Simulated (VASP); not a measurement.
# Si (a cell with a defect) in VASP: further runs

Runs on Si (a cell with a defect). Level: PBEsol. Tasks: single point.

Program: VASP 6.6.1. These are calculated values, not measurements. Logs are shortened: lines on timing, memory, paths and dates and some standing lists are left out, and cuts for length are marked.

## 1. The cell of the first run

The cell holds a defect, 17 atoms: a = 7.679 Å, b = 7.679 Å, c = 7.679 Å, α = 60.00°, β = 60.00°, γ = 60.00°.

## 2. Single point, PBEsol

INCAR

```
SYSTEM = Si
PREC = Accurate
ENCUT = 400
EDIFF = 1E-6
ISMEAR = -1
SIGMA = 0.05
LREAL = .FALSE.
LASPH = .TRUE.
NELM = 120
ALGO = Normal
ISIF = 2
LWAVE = .FALSE.
LCHARG = .FALSE.
GGA = PS
NBANDS = 48
GGA_COMPAT = .FALSE.
```

KPOINTS

```
Automatic mesh
0
G
  2 2 2
  0 0 0
```

POSCAR

```
Si
1.0
    0.0000000000      5.4300000000      5.4300000000
    5.4300000000      0.0000000000      5.4300000000
    5.4300000000      5.4300000000      0.0000000000
Si
17
Direct
    0.0391252302     -0.0076519337      0.0460497238
    0.1456998158      0.1660865562      0.1545764273
   -0.0033885820      0.0623388582      0.5495395948
    0.1640331492      0.1637569061      0.6639226519
    0.0140147330      0.5166850829     -0.0141988950
    0.1282780847      0.6175966851      0.1370441989
   -0.0078453039      0.5588950276      0.6606077348
    0.2250276243      0.6947145488      0.6667771639
    0.5068047882      0.0440791897      0.0133609576
    0.6667587477      0.1628545120      0.0989686924
    0.5330018416      0.0197974217      0.4811602210
    0.6713167587      0.0515193370      0.6567127072
    0.4927532228      0.5154788214      0.0105432781
    0.6141712707      0.6594567219      0.1206537753
    0.5509852670      0.4684622468      0.4970073665
    0.6722836096      0.6211049724      0.6021915285
    0.3002302026      0.4545211786      0.3817955801
```

Potentials or basis: VASP PAW PBE potentials, release 64 (Si).

Run with:

```console
cat potpaw_PBE.64/Si/POTCAR > POTCAR
mpirun -np 1 vasp_std > vasp.out
```

OUTCAR:

```text
SYSTEM = Si
   PREC = Accurate
   ENCUT = 400
   EDIFF = 1E-6
   ISMEAR = -1
   LREAL = .FALSE.
   LASPH = .TRUE.
   NELM = 120
   ISIF = 2
   GGA = PS

 ion  position               nearest neighbor table
   1  0.039  0.992  0.046-  10 2.38   6 2.39   4 2.42   2 2.46
   2  0.146  0.166  0.155-   5 2.25   9 2.27   1 2.46   3 2.48
   3  0.997  0.062  0.550-  12 2.24   4 2.42   8 2.44   2 2.48
   4  0.164  0.164  0.664-  11 2.38   3 2.42   1 2.42  17 2.45   7 2.63
   5  0.014  0.517  0.986-   2 2.25   6 2.31   8 2.32   7 2.43  14 2.51
   6  0.128  0.618  0.137-  13 2.29   5 2.31  17 2.31   1 2.39   8 3.09
   7  0.992  0.559  0.661-  17 2.36   5 2.43  16 2.49   8 2.51   4 2.63
   8  0.225  0.695  0.667-   5 2.32  15 2.37   3 2.44   7 2.51  16 3.00   6 3.09
   9  0.507  0.044  0.013-   2 2.27  10 2.30  12 2.36  14 2.43
  10  0.667  0.163  0.099-  13 2.24   9 2.30   1 2.38  11 2.40
  11  0.533  0.020  0.481-  12 2.24   4 2.38  10 2.40  16 2.50  17 2.79
  12  0.671  0.052  0.657-   3 2.24  11 2.24   9 2.36  15 2.62
  13  0.493  0.515  0.011-  10 2.24   6 2.29  14 2.36  17 2.38  16 2.58
  14  0.614  0.659  0.121-  13 2.36  15 2.41   9 2.43   5 2.51  17 2.85
  15  0.551  0.468  0.497-   8 2.37  16 2.38  14 2.41  17 2.55  12 2.62
  16  0.672  0.621  0.602-  15 2.38   7 2.49  11 2.50  13 2.58   8 3.00
  17  0.300  0.455  0.382-   6 2.31   7 2.36  13 2.38   4 2.45  15 2.55  11 2.79  14 2.85

  LATTYP: Found a face centered cubic cell.
 ALAT       =    10.8600000000

  Lattice vectors:

 A1 = (   0.0000000000,   5.4300000000,   5.4300000000)
 A2 = (   5.4300000000,   0.0000000000,   5.4300000000)
 A3 = (   5.4300000000,   5.4300000000,   0.0000000000)

Analysis of symmetry for initial positions (statically):
=====================================================================
 Subroutine PRICEL returns:
 Original cell was already a primitive cell.

 Routine SETGRP: Setting up the symmetry group for a
 face centered cubic supercell.

 Subroutine GETGRP returns: Found  1 space group operations
 (whereof  1 operations were pure point group operations)
 out of a pool of 48 trial point group operations.

The static configuration has the point symmetry C_1 .

Analysis of symmetry for dynamics (positions and initial velocities):
=====================================================================
 Subroutine PRICEL returns:
 Original cell was already a primitive cell.

 Routine SETGRP: Setting up the symmetry group for a
 face centered cubic supercell.

 Subroutine GETGRP returns: Found  1 space group operations
 (whereof  1 operations were pure point group operations)
 out of a pool of 48 trial point group operations.

The dynamic configuration has the point symmetry C_1 .

 Subroutine INISYM returns: Found  1 space group operations
 (whereof  1 operations are pure point group operations),
 and found     1 'primitive' translations

----------------------------------------------------------------------------------------

                                     Primitive cell

  volume of cell :     320.2060

  direct lattice vectors                    reciprocal lattice vectors
     0.000000000  5.430000000  5.430000000    -0.092081031  0.092081031  0.092081031
     5.430000000  0.000000000  5.430000000     0.092081031 -0.092081031  0.092081031
     5.430000000  5.430000000  0.000000000     0.092081031  0.092081031 -0.092081031

  length of vectors
     7.679179644  7.679179644  7.679179644     0.159489025  0.159489025  0.159489025

  position of ions in fractional coordinates (direct lattice)
     0.039125230  0.992348066  0.046049724
     0.145699816  0.166086556  0.154576427
     0.996611418  0.062338858  0.549539595
     0.164033149  0.163756906  0.663922652
     0.014014733  0.516685083  0.985801105
     0.128278085  0.617596685  0.137044199
[... 9 lines left out ...]
     0.672283610  0.621104972  0.602191529
     0.300230203  0.454521179  0.381795580

  ion indices of the primitive-cell ions
   primitive index   ion index
                 1           1
                 2           2
                 3           3
                 4           4
                 5           5
                 6           6
[... 9 lines left out ...]
                16          16
                17          17

----------------------------------------------------------------------------------------

 KPOINTS: Automatic mesh

Automatic generation of k-mesh.
 Grid dimensions read from file:
 generate k-points for:    2    2    2

 Generating k-lattice:

  Cartesian coordinates                     Fractional coordinates (reciprocal lattice)
    -0.046040516  0.046040516  0.046040516     0.500000000  0.000000000  0.000000000
     0.046040516 -0.046040516  0.046040516     0.000000000  0.500000000  0.000000000
     0.046040516  0.046040516 -0.046040516     0.000000000  0.000000000  0.500000000

  Length of vectors
     0.079744512  0.079744512  0.079744512

[... 79 lines left out ...]
  free energy    TOTEN  =       -91.52604751 eV

  energy without entropy =      -91.47596301  energy(sigma->0) =      -91.50100526

 E-fermi :   6.6043     XC(G=0):  -9.8777

 val. band max:        6.5865303339   @ k =   0.0000   0.0000   0.0000
 cond. band min:       6.6555035164   @ k =   0.0000   0.0000   0.0000
 fundamental gap:      0.0689731825
 Fermi energy:         6.6043387040

 k-point     1 :       0.0000    0.0000    0.0000
  band No.  band energies     occupation
      1      -6.1958      2.00000
      2      -3.9803      2.00000
      3      -3.8093      2.00000
      4      -3.5734      2.00000
      5      -3.2220      2.00000
      6      -2.3315      2.00000
[... 38 lines left out ...]
     45       8.5815      0.00000
     46       8.7849      0.00000

 k-point     2 :       0.5000    0.0000    0.0000
  band No.  band energies     occupation
      1      -5.7029      2.00000
      2      -5.0180      2.00000
      3      -3.6683      2.00000
      4      -3.5089      2.00000
      5      -3.2969      2.00000
      6      -3.0187      2.00000
[... 38 lines left out ...]
     45       9.6064      0.00000
     46       9.9611      0.00000

 k-point     3 :       0.0000    0.5000    0.0000
  band No.  band energies     occupation
      1      -5.7155      2.00000
      2      -5.0113      2.00000
      3      -3.8778      2.00000
      4      -3.4523      2.00000
      5      -3.1080      2.00000
      6      -3.0020      2.00000
[... 38 lines left out ...]
     45       9.4917      0.00000
     46       9.8267      0.00000

 k-point     4 :       0.0000    0.0000    0.5000
  band No.  band energies     occupation
      1      -5.5174      2.00000
      2      -5.3426      2.00000
      3      -3.7054      2.00000
      4      -3.4841      2.00000
      5      -3.1065      2.00000
      6      -2.9575      2.00000
[... 38 lines left out ...]
     45       9.6972      0.00000
     46       9.7784      0.00000

 k-point     5 :       0.5000    0.5000    0.5000
  band No.  band energies     occupation
      1      -5.6002      2.00000
      2      -5.1957      2.00000
      3      -3.6871      2.00000
      4      -3.5430      2.00000
      5      -3.2191      2.00000
      6      -3.1320      2.00000
[... 38 lines left out ...]
     45       9.6440      0.00000
     46       9.7370      0.00000

 k-point     6 :       0.5000    0.5000    0.0000
  band No.  band energies     occupation
      1      -5.5403      2.00000
      2      -4.6846      2.00000
      3      -4.2735      2.00000
      4      -4.0334      2.00000
      5      -3.8762      2.00000
      6      -3.3252      2.00000
[... 38 lines left out ...]
     45      10.1479      0.00000
     46      10.2533      0.00000

 k-point     7 :       0.0000    0.5000    0.5000
  band No.  band energies     occupation
      1      -5.4316      2.00000
      2      -4.9724      2.00000
      3      -4.2777      2.00000
      4      -3.9200      2.00000
      5      -3.6738      2.00000
      6      -3.4550      2.00000
[... 38 lines left out ...]
     45      10.0600      0.00000
     46      10.1856      0.00000

 k-point     8 :       0.5000    0.0000    0.5000
  band No.  band energies     occupation
      1      -5.4592      2.00000
      2      -4.9260      2.00000
      3      -4.3669      2.00000
      4      -3.8139      2.00000
      5      -3.5931      2.00000
      6      -3.5075      2.00000
[... 38 lines left out ...]
     45      10.0026      0.00000
     46      10.2827      0.00000
 [bands above 46 left out]

------------------------ aborting loop because EDIFF is reached ----------------------------------------

  FORCE on cell =-STRESS in cart. coord.  units (eV):
  Direction    XX          YY          ZZ          XY          YZ          ZX
  --------------------------------------------------------------------------------------
  -------------------------------------------------------------------------------------
  Total       -1.3619147      3.8750363      2.6702243      0.8656126      3.4363543     -2.2125305
  in kB       -6.8144532     19.3890651     13.3606887      4.3311642     17.1940837    -11.0705800
  external PRESSURE =       8.6451002 kB  Pullay stress =       0.0000000 kB

 VOLUME and BASIS-vectors are now :
 -----------------------------------------------------------------------------
  energy-cutoff  :      400.00
  volume of cell :      320.21
      direct lattice vectors                 reciprocal lattice vectors
     0.000000000  5.430000000  5.430000000    -0.092081031  0.092081031  0.092081031
     5.430000000  0.000000000  5.430000000     0.092081031 -0.092081031  0.092081031
     5.430000000  5.430000000  0.000000000     0.092081031  0.092081031 -0.092081031

 POSITION                                       TOTAL-FORCE (eV/Angst)
 -----------------------------------------------------------------------------------
      5.63850      0.46250      5.60090         0.063683     -0.230748      0.496190
      1.74120      1.63050      1.69300        -0.136053      0.345317     -1.950563
      3.32250      8.39560      5.75010        -1.158849      0.686086      1.636270
      4.49430      4.49580      1.77990         0.283159     -0.156901     -0.772404
      8.15850      5.42900      2.88170         0.953003     -1.105772     -0.721284
      4.09770      1.44070      4.05010         1.088821     -0.662048     -0.055529
[... 9 lines left out ...]
      6.64250      6.92040      7.02310         1.014734      0.477763      0.304946
      4.54120      3.70340      4.09830         1.231807      0.843329     -0.254189
 -----------------------------------------------------------------------------------
    total drift:                                0.000083      0.000022      0.000052

  FREE ENERGIE OF THE ION-ELECTRON SYSTEM (eV)
  ---------------------------------------------------
  free  energy   TOTEN  =       -91.5260475061 eV

  energy  without entropy=      -91.4759630103  energy(sigma->0) =      -91.50100526
```

Run time: 2.3 min. Hardware: 1 thread of Intel Xeon (Emerald Rapids), shared host; peak memory 0.34 GiB.

What came out:

| Quantity | Value |
| --- | --- |
| Free energy | -91.5260 eV |
| Pressure | 0.9 GPa |
| Largest force | 2.989 eV/Å |
| Band gap on the k mesh | zero (bands 34 and 35 overlap by 0.23 eV) |

Forces in eV/Å, atoms in the order of the input:
```
Si   0.064 -0.231  0.496
Si  -0.136  0.345 -1.951
Si  -1.159  0.686  1.636
Si   0.283 -0.157 -0.772
Si   0.953 -1.106 -0.721
Si   1.089 -0.662 -0.056
Si  -0.420 -0.994 -0.736
Si  -0.141 -0.223  0.379
Si  -1.319  0.570 -0.459
Si  -0.315  1.364 -0.488
Si  -1.002 -0.402 -1.061
Si   1.526 -0.375  0.487
Si  -1.149 -1.170  2.499
Si   0.085  0.939  0.549
Si  -0.605  0.093  0.148
Si   1.015  0.478  0.305
Si   1.232  0.843 -0.254
```

Caveat: the k points lie up to 0.50 Å⁻¹ apart; the PAW data sets were made with another functional, which shifts forces and pressure a little.

## 3. Single point, PBEsol

INCAR

```
PREC = Accurate ; ENCUT = 400
EDIFF = 1E-6 ; ISMEAR = -1
SIGMA = 0.05 ; LREAL = False
LASPH = True ; NELM = 120
ALGO = Normal ; ISIF = 2
LWAVE = False ; LCHARG = True
GGA = PS ; LELF = True
LVHAR = True ; NBANDS = 48
GGA_COMPAT = False
```

KPOINTS

```
Automatic mesh
0
Gamma
  2 2 2
```

POSCAR

```
Si
1.0
    0.0000000000      5.4300000000      5.4300000000
    5.4300000000      0.0000000000      5.4300000000
    5.4300000000      5.4300000000      0.0000000000
Si
17
Direct
    0.1906537753      0.1062707182     -0.0451841621
    0.2415930018      0.1340239411      0.2409300184
   -0.0915561694      0.0693462247      0.6028453039
    0.2359023941      0.1437476980      0.5445580110
    0.0937845304      0.6946132597      0.1904143646
    0.2530110497      0.7964732965     -0.1926058932
   -0.1980110497      0.1997237569      0.9121546961
    0.0383793738      0.7053038674      0.7008103131
    0.7017863720     -0.2039963168      0.2705340700
    0.4569981584      0.3288213628      0.1700552486
    0.8396593002      0.1788121547      0.1813904236
    0.6604511971     -0.1204143646      0.9318876611
    0.3174401473      0.4099815838     -0.1232228361
    0.5613443831      0.6181767956     -0.0987845304
    0.9113167587      0.4901381215      0.1398250460
    0.6350368324      1.0190883978      0.5697697974
   -0.0599447514      0.5309208103      0.6044751381
```

Potentials or basis: VASP PAW PBE potentials, release 64 (Si).

Run with:

```console
cat potpaw_PBE.64/Si/POTCAR > POTCAR
mpirun -np 1 vasp_std > vasp.out
```

Run time: 1.9 min. Hardware: 1 thread of Intel Xeon 8481C, shared host; peak memory 0.34 GiB.

The run converged. Its results:

```
Free energy            : -88.1538 eV
Pressure               : -2.9 GPa
Largest force          : 3.611 eV/Å
Band gap on the k mesh : zero (bands 34 and 35 overlap by 0.21 eV)
```

Forces in eV/Å, atoms in the order of the input:
```
Si  -1.018  0.627  0.617
Si  -0.426 -0.727 -0.601
Si   0.645 -0.698  0.850
Si   1.437  0.663  0.834
Si   0.136 -0.210 -0.483
Si   0.363 -0.426  0.056
Si  -2.486 -2.616 -0.096
Si   0.115  1.017 -0.821
Si   0.261  0.117  0.291
Si   0.483  0.240 -0.723
Si   2.529  2.329 -0.300
Si   0.009  0.365 -0.799
Si   0.002 -0.022 -0.535
Si  -0.267  0.239  1.809
Si  -0.593  0.145  0.401
Si  -0.676 -0.536 -0.069
Si  -0.513 -0.509 -0.434
```

Stress tensor (GPa, compression positive):
```
-3.95  3.77 -0.20
 3.77 -0.98 -0.62
-0.20 -0.62 -3.81
```

Levels at points of the mesh, in eV from the Fermi level:
```tsv
k point	band 31	band 32	band 33	band 34	band 35	band 36	band 37	band 38
(0.00, 0.00, 0.00)	-0.57	-0.56	-0.22	-0.17	-0.02	0.16	0.29	0.66
(0.50, 0.00, 0.00)	-1.04	-0.83	-0.60	-0.45	-0.14	0.46	0.67	1.21
(0.00, 0.50, 0.00)	-1.20	-0.80	-0.51	-0.47	0.39	0.82	0.93	1.22
(0.00, 0.00, 0.50)	-1.16	-1.10	-0.50	0.07	0.15	0.38	0.50	1.08
(0.50, 0.50, 0.50)	-1.08	-0.32	-0.27	0.07	0.38	0.79	0.81	0.91
(0.50, 0.50, 0.00)	-1.11	-0.72	-0.58	-0.03	0.34	0.50	0.72	1.14
(0.00, 0.50, 0.50)	-1.14	-0.82	-0.45	-0.40	0.02	0.29	0.64	1.02
(0.50, 0.00, 0.50)	-1.07	-0.84	-0.47	-0.12	0.16	0.53	0.83	1.32
```

Caveat: the k points lie up to 0.50 Å⁻¹ apart; the atoms stand as in a frame of molecular dynamics; the PAW data sets were made with another functional, which shifts forces and pressure a little.

## 4. Single point, PBEsol

INCAR

```
PREC = Accurate
ENCUT = 400
EDIFF = 1E-6
ISMEAR = -1
SIGMA = 0.05
LREAL = False
LASPH = True
NELM = 120
ALGO = Normal
ISIF = 2
LWAVE = False
LCHARG = False
GGA = PS
NBANDS = 48
GGA_COMPAT = False
```

KPOINTS is that of step 3.

POSCAR

```
Si
1.0
    0.0000000000      5.4300000000      5.4300000000
    5.4300000000      0.0000000000      5.4300000000
    5.4300000000      5.4300000000      0.0000000000
Si
17
Direct
   -0.0499539595      0.0594567219      0.0351289134
    0.1531307551      0.1322836096      0.1190423573
    0.0398895028      0.0133701657      0.4988213628
    0.0831031308      0.1837108656      0.6497329650
    0.0553406998      0.4961510129      0.0428176796
    0.1461325967      0.6744198895      0.1515653775
   -0.0434990792      0.5588029466      0.5430202578
    0.1651933702      0.6427808471      0.6590423573
    0.5169889503     -0.0105064457     -0.0067311234
    0.5880386740      0.1521270718      0.1268600368
    0.4575874770      0.0236464088      0.5388029466
    0.6631215470      0.1140791897      0.6131952118
    0.5323020258      0.5083609576     -0.0120994475
    0.6831031308      0.6147421731      0.0972651934
    0.5710128913      0.4814548803      0.4780110497
    0.5635635359      0.6786279926      0.6150920810
    0.3344106814      0.4104511971      0.3907826888
```

Run with:

```console
cat potpaw_PBE.64/Si/POTCAR > POTCAR
mpirun -np 1 vasp_std > vasp.out
```

It took 98 s on 1 thread of Intel Xeon 8481C, shared host; peak memory 0.34 GiB.

It converged, with:

* Free energy: -92.2412 eV
* Pressure: 1.4 GPa
* Largest force: 2.158 eV/Å
* Band gap on the k mesh: zero (bands 34 and 35 overlap by 0.34 eV)

Forces on the atoms (eV/Å):
```
Si  -1.224  0.370  0.249
Si   0.966  0.171 -0.435
Si  -0.039 -0.212 -0.276
Si   0.052  0.170 -0.696
Si   0.028 -0.901  0.377
Si  -0.083 -1.330 -0.200
Si   0.856 -0.109  0.262
Si  -0.807  0.025 -0.164
Si  -0.733  0.209  0.566
Si   0.491  1.000 -1.005
Si   0.051 -1.023  1.544
Si  -0.112  0.505 -0.450
Si   0.156 -1.190  0.237
Si   0.482  0.683  0.447
Si  -0.279 -1.523 -0.898
Si  -0.120  2.144 -0.222
Si   0.315  1.011  0.664
```

Stress tensor (GPa, compression positive):
```
 0.87 -2.03  2.58
-2.03  1.13 -0.32
 2.58 -0.32  2.24
```

Levels at points of the mesh, in eV from the Fermi level:
```
           k point  band 30  band 31  band 32  band 33  band 34  band 35  band 36  band 37  band 38  band 39
(0.00, 0.00, 0.00)    -1.41    -0.94    -0.61    -0.49    -0.38    -0.21    -0.10     0.04     0.31     0.47
(0.50, 0.00, 0.00)    -1.38    -1.24    -1.13    -0.86    -0.03     0.30     0.55     0.77     0.87     1.22
(0.00, 0.50, 0.00)    -1.53    -1.35    -1.19    -0.64    -0.14     0.20     0.36     0.75     0.98     1.19
(0.00, 0.00, 0.50)    -1.57    -1.38    -1.21    -0.78    -0.13     0.13     0.29     0.74     0.80     1.01
(0.50, 0.50, 0.50)    -1.30    -1.13    -0.99    -0.88    -0.35     0.13     0.56     0.68     1.04     1.17
(0.50, 0.50, 0.00)    -1.84    -1.65    -1.47    -0.51     0.00     0.60     0.86     1.15     1.36     1.69
(0.00, 0.50, 0.50)    -1.79    -1.66    -1.52    -0.84    -0.01     0.68     0.95     1.02     1.38     1.67
(0.50, 0.00, 0.50)    -1.76    -1.65    -1.52    -0.73     0.13     0.56     0.89     1.06     1.29     1.80
```

Caveat: the k points lie up to 0.50 Å⁻¹ apart; the PAW data sets were made with another functional, which shifts forces and pressure a little.

## 5. The runs side by side

| cell | gap on the mesh (eV) | pressure (GPa) | largest force (eV/Å) |
| --- | --- | --- | --- |
| as given, atomic positions A | none | 0.9 | 2.99 |
| as given, atomic positions B | none | -2.9 | 3.61 |
| as given, atomic positions C | none | 1.4 | 2.16 |

Alike in all rows: task single point; level PBEsol; potentials or basis VASP PAW PBE potentials, release 64 (Si); no spin polarisation; k mesh 2 × 2 × 2; cutoff (eV) 400; smearing fermi-dirac 0.05 eV.

Caveats: all runs use coarse meshes; the PAW data sets were made with another functional, which shifts forces and pressure a little; the atoms stand as in a frame of molecular dynamics (at least some runs).

Absolute energies hang on the potentials; compare differences alone.

The gap in the log of VASP goes by the Fermi energy; the results here count the filled bands.